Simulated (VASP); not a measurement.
Wanted: the native input for a VASP 6.6.1 run.

```
Task                   : single point
Functional             : PBEsol
Potentials or basis    : VASP PAW PBE potentials, release 64 (Ga_d)
Cutoff                 : 520 eV
k mesh                 : 12 × 12 × 10
Occupations            : gaussian, width 0.05 eV
Spin                   : no spin polarisation
Dipole correction      : no
Further INCAR settings : ALGO = Normal; EDIFF = 1e-07; NBANDS = 34
```

The structure of Ga lies in POSCAR:

```
Ga
1.0
    2.2334116686     -3.8008289271      0.0000000000
    2.2334116686      3.8008289271      0.0000000000
    0.0000000000      0.0000000000      4.4898837162
Ga
4
Direct
    0.3439637641      0.6560362359      0.5821124596
    0.6560362359      0.3439637641      0.4178875404
    0.8439637641      0.1560362359      0.9178875404
    0.1560362359      0.8439637641      0.0821124596
```

The input as run:

INCAR

```
SYSTEM = Ga
PREC = Accurate
ENCUT = 520
EDIFF = 1E-7
ISMEAR = 0
SIGMA = 0.05
LREAL = .FALSE.
LASPH = .TRUE.
NELM = 80
ALGO = Normal
ISIF = 2
LWAVE = .FALSE.
LCHARG = .FALSE.
GGA = PS
NBANDS = 34
```

KPOINTS

```
Automatic mesh
0
G
  12 12 10
  0 0 0
```

Potentials or basis: VASP PAW PBE potentials, release 64 (Ga_d).

The run is started by

```console
$ cat potpaw_PBE.64/Ga_d/POTCAR > POTCAR
$ mpirun -np 1 vasp_std > vasp.out
```

Results of the run:

The pressure is 0.1 GPa. The largest force is 0.013 eV/Å. The band gap on the k mesh is zero (bands 26 and 27 overlap by 1.36 eV).

Caveat: the PAW data sets were made with another functional, which shifts forces and pressure a little.

Wall time 13 min on 1 thread of Intel Xeon 8481C (shared host), peak memory 0.55 GiB.
